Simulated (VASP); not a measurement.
# Si (Fd-3m) in VASP: further runs, part 2 of 2

VASP 6.6.1. The steps go on from the part before.

### 3 Single point, PBE-based global hybrid with 25 % exact exchange

POSCAR reads:

```
Si
1.0
    0.0000000000      2.7135600000      2.7135600000
    2.7135600000      0.0000000000      2.7135600000
    2.7135600000      2.7135600000      0.0000000000
Si
2
Direct
    0.2500000000      0.2500000000      0.2500000000
    1.0000000000      1.0000000000      1.0000000000
```

INCAR.step1 reads:

```
SYSTEM = Si
PREC     = Accurate       ! precision mode
ENCUT    = 400            ! plane-wave cutoff, eV
EDIFF    = 1E-5           ! SCF threshold, eV
ISMEAR   = 0              ! smearing method
SIGMA    = 0.01           ! smearing width, eV
LREAL    = .False.        ! projectors in reciprocal space
LASPH    = .True.         ! aspherical terms in the spheres
NELM     = 120            ! most SCF steps
ALGO     = Normal         ! electronic algorithm
ISIF     = 2              ! what is computed and relaxed
LWAVE    = .True.         ! write WAVECAR
LCHARG   = .False.        ! write CHGCAR
GGA      = PE             ! functional
NBANDS   = 11             ! bands
GGA_COMPAT= .False.
```

INCAR.step2 reads:

```
SYSTEM = Si
PREC     = Accurate       ! precision mode
ENCUT    = 400            ! plane-wave cutoff, eV
EDIFF    = 1E-6           ! SCF threshold, eV
ISMEAR   = 0              ! smearing method
SIGMA    = 0.01           ! smearing width, eV
LREAL    = .False.        ! projectors in reciprocal space
LASPH    = .True.         ! aspherical terms in the spheres
NELM     = 120            ! most SCF steps
ALGO     = Normal         ! electronic algorithm
ISIF     = 2              ! what is computed and relaxed
LWAVE    = .False.        ! write WAVECAR
LCHARG   = .False.        ! write CHGCAR
GGA      = PE             ! functional
LHFCALC  = .True.         ! exact exchange
AEXX     = 0.25           ! exact-exchange fraction
PRECFOCK = Normal       
ISTART   = 1            
NBANDS   = 11             ! bands
GGA_COMPAT= .False.
```

KPOINTS reads:

```
Automatic mesh
0
Gamma
  4 4 4
  0 0 0
```

Potentials or basis: VASP PAW PBE potentials, release 64 (Si).

Run with:

```sh
$ cat potpaw_PBE.64/Si/POTCAR > POTCAR
$ cp INCAR.step1 INCAR
$ mpirun -np 1 vasp_std > vasp.out
$ cp INCAR.step2 INCAR
$ mpirun -np 1 vasp_std > vasp.out
```

Wall time 60 s (1 thread of AMD EPYC 7R43 (Zen 3), shared host); peak memory 0.11 GiB.

The run converged. Its results:

```yaml
Free_energy: -13.4476 eV
Pressure: 0.7 GPa
Band_gap_on_the_k_mesh: 2.06 eV (least direct gap 4.10 eV)
```

Levels at points of the mesh, in eV from the valence-band top:
```csv
k point,band 1,band 2,band 3,band 4,band 5,band 6,band 7,band 8
"(0.00, 0.00, 0.00)",-13.34,0.00,0.00,0.00,4.10,4.10,4.10,5.16
"(0.50, 0.00, 0.00)",-10.74,-7.76,-1.32,-1.32,3.04,4.91,4.91,9.39
"(0.50, 0.50, 0.00)",-8.70,-8.70,-3.16,-3.16,2.06,2.06,12.31,12.31
```

Caveat: the k points lie up to 0.50 Å⁻¹ apart; the PAW data sets were made with another functional, which shifts forces and pressure a little. A k mesh can miss the band edges.

### 4 Single point, PBE-based global hybrid with 40 % exact exchange

POSCAR is that of step 3.

INCAR.step1 reads:

```
SYSTEM = Si
PREC = Accurate
ENCUT = 400
EDIFF = 1E-5
ISMEAR = 0
SIGMA = 0.01
LREAL = .FALSE.
LASPH = .TRUE.
NELM = 120
ALGO = Normal
ISIF = 2
LWAVE = .TRUE.
LCHARG = .FALSE.
GGA = PE
NBANDS = 11
GGA_COMPAT = .FALSE.
```

INCAR.step2 reads:

```
SYSTEM = Si
PREC = Accurate
ENCUT = 400
EDIFF = 1E-6
ISMEAR = 0
SIGMA = 0.01
LREAL = .FALSE.
LASPH = .TRUE.
NELM = 120
ALGO = Normal
ISIF = 2
LWAVE = .FALSE.
LCHARG = .FALSE.
GGA = PE
LHFCALC = .TRUE.
AEXX = 0.4
PRECFOCK = Normal
ISTART = 1
NBANDS = 11
GGA_COMPAT = .FALSE.
```

KPOINTS reads:

```
Automatic mesh
0
G
  4 4 4
  0 0 0
```

Potentials or basis: VASP PAW PBE potentials, release 64 (Si).

Run with:

```sh
$ cat potpaw_PBE.64/Si/POTCAR > POTCAR
$ cp INCAR.step1 INCAR
$ mpirun -np 1 vasp_std > vasp.out
$ cp INCAR.step2 INCAR
$ mpirun -np 1 vasp_std > vasp.out
```

OUTCAR:

```text
SYSTEM = Si
   PREC = Accurate
   ENCUT = 400
   EDIFF = 1E-6
   ISMEAR = 0
   LREAL = .FALSE.
   LASPH = .TRUE.
   NELM = 120
   ISIF = 2
   GGA = PE
   LHFCALC = .TRUE.
   AEXX = 0.4
   PRECFOCK = Normal
   ISTART = 1

 ion  position               nearest neighbor table
   1  0.250  0.250  0.250-   2 2.35   2 2.35   2 2.35   2 2.35
   2  0.000  0.000  0.000-   1 2.35   1 2.35   1 2.35   1 2.35

  LATTYP: Found a face centered cubic cell.
 ALAT       =     5.4271200000

  Lattice vectors:
[... 291 lines left out ...]

------------------------ aborting loop because EDIFF is reached ----------------------------------------

  FORCE on cell =-STRESS in cart. coord.  units (eV):
  Direction    XX          YY          ZZ          XY          YZ          ZX
  --------------------------------------------------------------------------------------
  -------------------------------------------------------------------------------------
  Total       -0.1111536     -0.1111536     -0.1111536      0.0000000      0.0000000     -0.0000000
  in kB       -4.4564156     -4.4564156     -4.4564156      0.0000000      0.0000000     -0.0000000
  external PRESSURE =      -4.4564156 kB  Pullay stress =       0.0000000 kB

 VOLUME and BASIS-vectors are now :
 -----------------------------------------------------------------------------
  energy-cutoff  :      400.00
  volume of cell :       39.96
      direct lattice vectors                 reciprocal lattice vectors
     0.000000000  2.713560000  2.713560000    -0.184259792  0.184259792  0.184259792
     2.713560000  0.000000000  2.713560000     0.184259792 -0.184259792  0.184259792
     2.713560000  2.713560000  0.000000000     0.184259792  0.184259792 -0.184259792

 POSITION                                       TOTAL-FORCE (eV/Angst)
 -----------------------------------------------------------------------------------
      1.35678      1.35678      1.35678         0.000000     -0.000000      0.000000
      0.00000      0.00000      0.00000        -0.000000      0.000000     -0.000000
 -----------------------------------------------------------------------------------
    total drift:                                0.000000      0.000000      0.000000

  FREE ENERGIE OF THE ION-ELECTRON SYSTEM (eV)
  ---------------------------------------------------
  free  energy   TOTEN  =       -15.1639636182 eV

  energy  without entropy=      -15.1639636182  energy(sigma->0) =      -15.16396362
```

Wall time 97 s (1 thread of AMD EPYC 7R43 (Zen 3), shared host); peak memory 0.11 GiB.

Results:

```yaml
Free_energy: -15.1640 eV
Pressure: -0.4 GPa
Band_gap_on_the_k_mesh: 2.91 eV (least direct gap 5.06 eV)
```

Caveat: the k points lie up to 0.50 Å⁻¹ apart; the PAW data sets were made with another functional, which shifts forces and pressure a little. A k mesh can miss the band edges.

### 5 The runs side by side

| level | share of exact exchange | gap on the mesh (eV) | pressure (GPa) |
| --- | --- | --- | --- |
| PBE-based global hybrid with 10 % exact exchange | 0.1 | 1.23 | 1.9 |
| PBE-based global hybrid with 25 % exact exchange | 0.25 | 2.06 | 0.7 |
| PBE-based global hybrid with 40 % exact exchange | 0.4 | 2.91 | -0.4 |

Alike in all rows: task single point; potentials or basis VASP PAW PBE potentials, release 64 (Si); no spin polarisation; cell as given; k mesh 4 × 4 × 4; cutoff (eV) 400; smearing gaussian 0.01 eV.

Caveats: all runs use coarse meshes; the PAW data sets were made with another functional, which shifts forces and pressure a little.

Absolute energies hang on the potentials; compare differences alone.
